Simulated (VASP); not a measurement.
Wanted: the native input for a VASP 6.6.1 run.

```
Task                   : single point
Functional             : PBEsol
Potentials or basis    : VASP PAW PBE potentials, release 64 (Cr_pv)
Cutoff                 : 520 eV
k mesh                 : 16 × 16 × 4
Occupations            : fermi-dirac, width 0.1 eV
Spin                   : no spin polarisation
Dipole correction      : no
Further INCAR settings : ALGO = Normal; EDIFF = 1e-06; NBANDS = 32
```

The structure of Cr lies in POSCAR:

```
Cr
1.0
    2.4396444967      0.0000000000      0.0000000000
   -1.2198222483      2.1127941103      0.0000000000
    0.0000000000      0.0000000000      8.5536007185
Cr
4
Direct
    1.0000000000      0.0000000000      0.0000000000
    1.0000000000      0.0000000000      0.5000000000
    0.3333333333      0.6666666667      0.2500000000
    0.6666666667      0.3333333333      0.7500000000
```

This cell differs from its parent crystal: volume scaled by 0.96.

The input as run:

INCAR

```
SYSTEM = Cr
PREC = Accurate
ENCUT = 520
EDIFF = 1E-6
ISMEAR = -1
SIGMA = 0.1
LREAL = .FALSE.
LASPH = .TRUE.
NELM = 100
ALGO = Normal
ISIF = 2
LWAVE = .FALSE.
LCHARG = .TRUE.
GGA = PS
LELF = .TRUE.
LVHAR = .TRUE.
NBANDS = 32
```

KPOINTS

```
Automatic mesh
0
G
  16 16 4
  0 0 0
```

Potentials or basis: VASP PAW PBE potentials, release 64 (Cr_pv).

Launch:

```console
$ cat potpaw_PBE.64/Cr_pv/POTCAR > POTCAR
$ mpirun -np 1 vasp_std > vasp.out
```

It gave:

| Quantity | Value |
| --- | --- |
| Pressure | 10.9 GPa |
| Band gap on the k mesh | zero (band 24 reaches 12.30 eV, above the bottom of band 25 at 10.98 eV) |

Caveat: the PAW data sets were made with another functional, which shifts forces and pressure a little; the run has no spin polarisation.

Run time: 2.2 min on 1 thread of Intel Xeon 6975P-C, on a shared host, peak memory 0.22 GiB.
